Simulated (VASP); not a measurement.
# Ti (Fm-3m) in VASP: settings compared, part 3 of 3

VASP 6.6.1. Earlier steps stand in the parts before.

## (5) Electric field gradients, PBE, non-collinear spin, zero start, spin-orbit coupling

INCAR

```
PREC = Accurate ; ENCUT = 400
EDIFF = 1E-8 ; ISMEAR = -1
SIGMA = 0.05 ; LREAL = F
LASPH = T ; NELM = 200
ALGO = Normal ; ISIF = 2
LWAVE = F ; LCHARG = F
LNONCOLLINEAR = T ; MAGMOM = 0 0 0
LORBIT = 11 ; LSORBIT = T
GGA_COMPAT = F ; LORBMOM = T
LMAXMIX = 4 ; GGA = PE
LEFG = T ; NBANDS = 23
```

KPOINTS

```
Automatic mesh
0
Gamma
  14 14 14
```

POSCAR

```
Ti
1.0
    0.0000000000      2.0564785073      2.0564785073
    2.0564785073      0.0000000000      2.0564785073
    2.0564785073      2.0564785073      0.0000000000
Ti
1
Direct
    0.0000000000      0.0000000000      0.0000000000
```

Potentials or basis: VASP PAW PBE potentials, release 64 (Ti_sv).

On the command line:

```bash
$ cat potpaw_PBE.64/Ti_sv/POTCAR > POTCAR
$ mpirun -np 1 vasp_ncl > vasp.out
```

OUTCAR:

```text
PREC = Accurate
   ENCUT = 400
   EDIFF = 1E-8
   ISMEAR = -1
   LREAL = F
   LASPH = T
   NELM = 200
   ISIF = 2
   LNONCOLLINEAR = T
   LORBIT = 11
   LSORBIT = T
   GGA = PE

 ion  position               nearest neighbor table
   1  0.000  0.000  0.000-

  LATTYP: Found a face centered cubic cell.
 ALAT       =     4.1129570146

  Lattice vectors:

 A1 = (   0.0000000000,   2.0564785073,   2.0564785073)
 A2 = (   2.0564785073,   0.0000000000,   2.0564785073)
 A3 = (   2.0564785073,   2.0564785073,   0.0000000000)

Analysis of symmetry for initial positions (statically):
=====================================================================
 Subroutine PRICEL returns:
 Original cell was already a primitive cell.

 Routine SETGRP: Setting up the symmetry group for a
 face centered cubic supercell.

 Subroutine GETGRP returns: Found 48 space group operations
[... 9 lines left out ...]

 Routine SETGRP: Setting up the symmetry group for a
 face centered cubic supercell.

 Subroutine GETGRP returns: Found 48 space group operations
 (whereof 48 operations were pure point group operations)
 out of a pool of 48 trial point group operations.

The dynamic configuration has the point symmetry O_h .

Analysis of structural, dynamic, and magnetic symmetry:
=====================================================================
 Subroutine PRICEL returns:
 Original cell was already a primitive cell.

 Routine SETGRP: Setting up the symmetry group for a
 face centered cubic supercell.

 Subroutine GETGRP returns: Found 48 space group operations
 (whereof 48 operations were pure point group operations)
 out of a pool of 48 trial point group operations.

The overall configuration has the point symmetry O_h .

 Subroutine INISYM returns: Found 48 space group operations
[... 5 lines left out ...]
                                     Primitive cell

  volume of cell :      17.3941

  direct lattice vectors                    reciprocal lattice vectors
     0.000000000  2.056478507  2.056478507    -0.243134075  0.243134075  0.243134075
     2.056478507  0.000000000  2.056478507     0.243134075 -0.243134075  0.243134075
     2.056478507  2.056478507  0.000000000     0.243134075  0.243134075 -0.243134075

  length of vectors
     2.908299796  2.908299796  2.908299796     0.421120571  0.421120571  0.421120571

  position of ions in fractional coordinates (direct lattice)
     0.000000000  0.000000000  0.000000000

  ion indices of the primitive-cell ions
   primitive index   ion index
                 1           1

----------------------------------------------------------------------------------------

 KPOINTS: Automatic mesh

Automatic generation of k-mesh.
[... 113 lines left out ...]

  energy without entropy =       -7.76671181  energy(sigma->0) =       -7.77439074

 E-fermi :   8.2074     XC(G=0): -11.4923

 val. band max:        8.2054927106   @ k =   0.2857   0.0000   0.0000
 cond. band min:       8.2095367193   @ k =   0.2143   0.1429   0.0000
 fundamental gap:      0.0040440087
 Fermi energy:         8.2074247369

 k-point     1 :       0.0000    0.0000    0.0000
  band No.  band energies     occupation
      1     -48.4971      1.00000
      2     -48.4971      1.00000
      3     -24.8101      1.00000
      4     -24.8101      1.00000
      5     -24.1462      1.00000
      6     -24.1462      1.00000
[... 613 lines left out ...]
     22      21.7445      0.00000
     23      24.2417      0.00000

 [... further k-points ...]
[... 5 lines left out ...]
  --------------------------------------------------------------------------------------
  -------------------------------------------------------------------------------------
  Total       -0.1096465     -0.1096465     -0.1096465      0.0000000      0.0000000      0.0000000
  in kB      -10.0995678    -10.0995678    -10.0995678      0.0000000      0.0000000      0.0000000
  external PRESSURE =     -10.0995678 kB  Pullay stress =       0.0000000 kB

 VOLUME and BASIS-vectors are now :
 -----------------------------------------------------------------------------
  energy-cutoff  :      400.00
  volume of cell :       17.39
      direct lattice vectors                 reciprocal lattice vectors
     0.000000000  2.056478507  2.056478507    -0.243134075  0.243134075  0.243134075
     2.056478507  0.000000000  2.056478507     0.243134075 -0.243134075  0.243134075
     2.056478507  2.056478507  0.000000000     0.243134075  0.243134075 -0.243134075

 POSITION                                       TOTAL-FORCE (eV/Angst)
 -----------------------------------------------------------------------------------
      0.00000      0.00000      0.00000         0.000000     -0.000000      0.000000
 -----------------------------------------------------------------------------------
    total drift:                                0.000000     -0.000000      0.000000

  FREE ENERGIE OF THE ION-ELECTRON SYSTEM (eV)
  ---------------------------------------------------
  free  energy   TOTEN  =        -7.7820696783 eV

  energy  without entropy=       -7.7667118083  energy(sigma->0) =       -7.77439074

 Electric field gradients (V/A^2)
---------------------------------------------------------------------
 ion       V_xx      V_yy      V_zz      V_xy      V_xz      V_yz
---------------------------------------------------------------------
   1      -0.000    -0.000     0.000     0.000     0.000     0.000
---------------------------------------------------------------------

 Electric field gradients after diagonalization (V/A^2)
 (convention: |V_zz| > |V_xx| > |V_yy|)
----------------------------------------------------------------------
 ion       V_xx      V_yy      V_zz     asymmetry (V_yy - V_xx)/ V_zz
----------------------------------------------------------------------
   1      -0.000    -0.000     0.000       0.000
----------------------------------------------------------------------

           NMR quadrupolar parameters

 Cq : quadrupolar parameter    Cq=e*Q*V_zz/h
 eta: asymmetry parameters     (V_yy - V_xx)/ V_zz
 Q  : nuclear electric quadrupole moment in mb (millibarn)
----------------------------------------------------------------------
 ion       Cq(MHz)       eta       Q (mb)
----------------------------------------------------------------------
   1       0.000       0.000       1.000
----------------------------------------------------------------------

 orbital moment (x)

 # of ion     p       d       tot
 ----------------------------------------
  1         0.000  -0.000  -0.000
 ----------------------------------------
            0.000  -0.000  -0.000

 orbital moment (y)

 # of ion     p       d       tot
 ----------------------------------------
  1         0.000  -0.000  -0.000
 ----------------------------------------
            0.000  -0.000  -0.000

 orbital moment (z)

 # of ion     p       d       tot
 ----------------------------------------
  1         0.000  -0.000  -0.000
 ----------------------------------------
            0.000  -0.000  -0.000

 Spin-Orbit-Coupling matrix elements

 Ion:    1  E_soc:     -0.0110749
 l=   1
     0.0000000    -0.0017507    -0.0017507
    -0.0017507     0.0000000    -0.0017507
    -0.0017507    -0.0017507     0.0000000
 l=   2
     0.0000000    -0.0000210     0.0000000    -0.0000210    -0.0000741
    -0.0000210     0.0000000    -0.0000556    -0.0000210    -0.0000185
     0.0000000    -0.0000556     0.0000000    -0.0000556     0.0000000
    -0.0000210    -0.0000210    -0.0000556     0.0000000    -0.0000185
    -0.0000741    -0.0000185     0.0000000    -0.0000185     0.0000000
 l=   3
     0.0000000     0.0000000     0.0000000     0.0000000     0.0000000     0.0000000     0.0000000
     0.0000000     0.0000000     0.0000000     0.0000000     0.0000000     0.0000000     0.0000000
     0.0000000     0.0000000     0.0000000     0.0000000     0.0000000     0.0000000     0.0000000
     0.0000000     0.0000000     0.0000000     0.0000000     0.0000000     0.0000000     0.0000000
     0.0000000     0.0000000     0.0000000     0.0000000     0.0000000     0.0000000     0.0000000
     0.0000000     0.0000000     0.0000000     0.0000000     0.0000000     0.0000000     0.0000000
     0.0000000     0.0000000     0.0000000     0.0000000     0.0000000     0.0000000     0.0000000

 total charge

# of ion       s       p       d       tot
------------------------------------------
    1        2.244   6.119   1.889  10.251

 magnetization (x)

# of ion       s       p       d       tot
------------------------------------------
    1        0.000  -0.000  -0.000  -0.000

 magnetization (y)

# of ion       s       p       d       tot
------------------------------------------
    1        0.000   0.000   0.000   0.000

 magnetization (z)

# of ion       s       p       d       tot
------------------------------------------
    1        0.000   0.000   0.000   0.000
```

OSZICAR:

```text
N       E                     dE             d eps       ncg     rms          rms(c)
DAV:   1     0.122266439348E+03    0.12227E+03   -0.51598E+03  4799   0.109E+03
DAV:   2     0.256557192282E+01   -0.11970E+03   -0.11605E+03  4982   0.348E+02
DAV:   3    -0.850157126640E+01   -0.11067E+02   -0.10915E+02  8627   0.961E+01
DAV:   4    -0.880366015443E+01   -0.30209E+00   -0.30164E+00  5498   0.143E+01
DAV:   5    -0.881084945839E+01   -0.71893E-02   -0.71890E-02  6184   0.187E+00    0.832E+00
DAV:   6    -0.778708008742E+01    0.10238E+01   -0.21830E+00  5319   0.224E+01    0.204E+00
DAV:   7    -0.777475029292E+01    0.12330E-01   -0.19856E-01  7271   0.442E+00    0.138E+00
DAV:   8    -0.778461335533E+01   -0.98631E-02   -0.63787E-02  5062   0.373E+00    0.434E-01
DAV:   9    -0.778194859548E+01    0.26648E-02   -0.10562E-02  5850   0.149E+00    0.641E-02
DAV:  10    -0.778201913855E+01   -0.70543E-04   -0.43707E-04  5836   0.180E-01    0.467E-02
DAV:  11    -0.778206949867E+01   -0.50360E-04   -0.10180E-04  6425   0.822E-02    0.106E-02
DAV:  12    -0.778207002560E+01   -0.52694E-06   -0.92225E-06  5816   0.248E-02    0.964E-03
DAV:  13    -0.778207018539E+01   -0.15979E-06   -0.50094E-06  6152   0.277E-02    0.579E-03
DAV:  14    -0.778206972913E+01    0.45626E-06   -0.36646E-07  6097   0.100E-02    0.359E-03
DAV:  15    -0.778206965346E+01    0.75674E-07   -0.40671E-08  6263   0.205E-03    0.250E-03
DAV:  16    -0.778206963089E+01    0.22574E-07   -0.80584E-08  5666   0.370E-03    0.364E-04
DAV:  17    -0.778206966960E+01   -0.38712E-07   -0.40194E-09  4015   0.739E-04    0.779E-05
DAV:  18    -0.778206967832E+01   -0.87264E-08   -0.89510E-10  2868   0.318E-04
   1 F= -.77820697E+01 E0= -.77743907E+01  d E =-.153579E-01  mag=    -0.0000    -0.0000     0.0000
```

Wall time 73 s (1 thread of Intel Xeon 6975P-C, shared host); peak memory 0.18 GiB.

Results:

* Free energy: -7.7821 eV
* Pressure: -1.0 GPa
* Net moment: 0.00 μB per cell
* Valence electrons inside the program's atomic spheres: Ti 10.25

Moments on the atoms (μB; x, y, z):
```
Ti  0.00 0.00 0.00
```

Caveat: without QUAD_EFG the Cq values of the log hold for a quadrupole moment of 1 mb, not for the nuclei.

## (6) The runs side by side

| level | potentials or basis | spin | cutoff (eV) | gap on the mesh (eV) | pressure (GPa) |
| --- | --- | --- | --- | --- | --- |
| LDA | VASP PAW LDA potentials, release 64 (Ti_sv) | off | 400 | none | -9.4 |
| PBEsol | VASP PAW PBE potentials, release 64 (Ti_sv) | off | 400 | none | -5.3 |
| r2SCAN | VASP PAW PBE potentials, release 64 (Ti_sv) | off | 440 | none | -0.1 |
| PBE | VASP PAW PBE potentials, release 64 (Ti_sv) | non-collinear, zero start, SOC | 400 | - | -1.0 |

Alike in all rows: task electric field gradients; cell as given; k mesh 14 × 14 × 14; smearing fermi-dirac 0.05 eV.

Caveats: the PAW data sets were made with another functional, which shifts forces and pressure a little (some runs).

Total energies depend on the potentials used, so only differences within one code and one set of settings carry meaning.
